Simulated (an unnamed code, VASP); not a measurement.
## Two plane-wave programs on Zr3O

INCAR

```
  PREC = Accurate
  ENCUT = 520
  EDIFF = 1E-6
  ISMEAR = 0
  SIGMA = 0.15
  LREAL = False
  LASPH = True
  NELM = 80
  ALGO = Normal
  ISIF = 2
  LWAVE = False
  LCHARG = False
  GGA = PS
  NBANDS = 52
```

KPOINTS

```
Automatic mesh
0
Gamma
  9 9 8
```

Contents of POSCAR:

```
Zr3O
1.0
    5.4682318713      0.0000000000      0.0000000000
   -2.7341159356      4.7356277143      0.0000000000
    0.0000000000      0.0000000000      5.3769123990
Zr O
6 2
Direct
    0.3461873000      0.0000000000      0.0000000000
    0.3461873000      0.3461873000      0.5000000000
    0.0000000000      0.3461873000      0.0000000000
    0.6538127000      0.0000000000      0.5000000000
    0.6538127000      0.6538127000      0.0000000000
    0.0000000000      0.6538127000      0.5000000000
    0.3333333333      0.6666666667      0.2500000000
    0.6666666667      0.3333333333      0.7500000000
```

Input for the unnamed code:

```yaml
crystal:
  lattice:
    - [5.4682318713, 0.0, 0.0]
    - [-2.7341159356, 4.7356277143, 0.0]
    - [0.0, 0.0, 5.376912399]
  atoms:
    - { symbol: Zr, position: [0.3461873, 0.0, 0.0] }
    - { symbol: Zr, position: [0.3461873, 0.3461873, 0.5] }
    - { symbol: Zr, position: [0.0, 0.3461873, 0.0] }
    - { symbol: Zr, position: [0.6538127, 0.0, 0.5] }
    - { symbol: Zr, position: [0.6538127, 0.6538127, 0.0] }
    - { symbol: Zr, position: [0.0, 0.6538127, 0.5] }
    - { symbol: O, position: [0.3333333333, 0.6666666667, 0.25] }
    - { symbol: O, position: [0.6666666667, 0.3333333333, 0.75] }
basis:
  ecutwfc: 520.0
kpoints:
  mp_grid: { grid: [9, 9, 8] }
hamiltonian:
  xc: pbesol
  pseudopotentials: { kind: paw, paw: { folder: soft_1 } }
scf:
  occupations: { method: gaussian, width: 0.15 }
output:
  forces: true
  stress: true
  eigenvalues: true
```

Alike in both runs: task single point; functional PBEsol; k mesh 9 × 9 × 8; occupations gaussian, width 0.15 eV; no spin polarisation.

|  | VASP | unnamed code |
| --- | --- | --- |
| version | VASP 6.6.1 | unnamed code |
| potentials or method | VASP PAW PBE potentials, release 64 (Zr_sv, O) | scalar-relativistic, plane waves, PAW |
| plane-wave cutoff (eV) | 520 | 520 |
| valence electrons in the cell | 84 | 84 |

VASP gave:

```
gap on the k mesh at the Fermi level (eV)                     : none
pressure (GPa)                                                : 1.4
traceless stress, the component that is largest in VASP (GPa) : -5.25
rms of the force components (eV/Å)                            : 0.272
```

Question: Which values does the unnamed code return?

Answer: gap on the k mesh at the Fermi level (eV): none; pressure (GPa): 1.3; traceless stress, the component that is largest in VASP (GPa): -5.27; rms of the force components (eV/Å): 0.266.

VASP's potentials were made for PBE, not for PBEsol, and the unnamed code warns of the same on its side. Atom by atom the forces differ by 0.006 eV/Å (rms over components). A gap of «none» marks a metal or a gap that the smearing closes.

Run times:

|  | unnamed code | VASP |
| --- | --- | --- |
| wall time | 9.9 s | not given |
| run on | 4 threads | 1 core |
| processor | Intel Xeon Platinum 8375C (Ice Lake) | Intel Xeon Platinum 8488C (Sapphire Rapids) |
| launch command | `dft run input.yaml --threads 4 --pin off --max-ram 8192MiB --backend cpu --events-out ev --progress --plain --runs-dir out` | `mpirun -np 1 vasp_std > vasp.out` |

Each run was timed once on a host shared with other jobs, which can slow it. A run may also have computed things that aren't shown. The unnamed code was a development build.
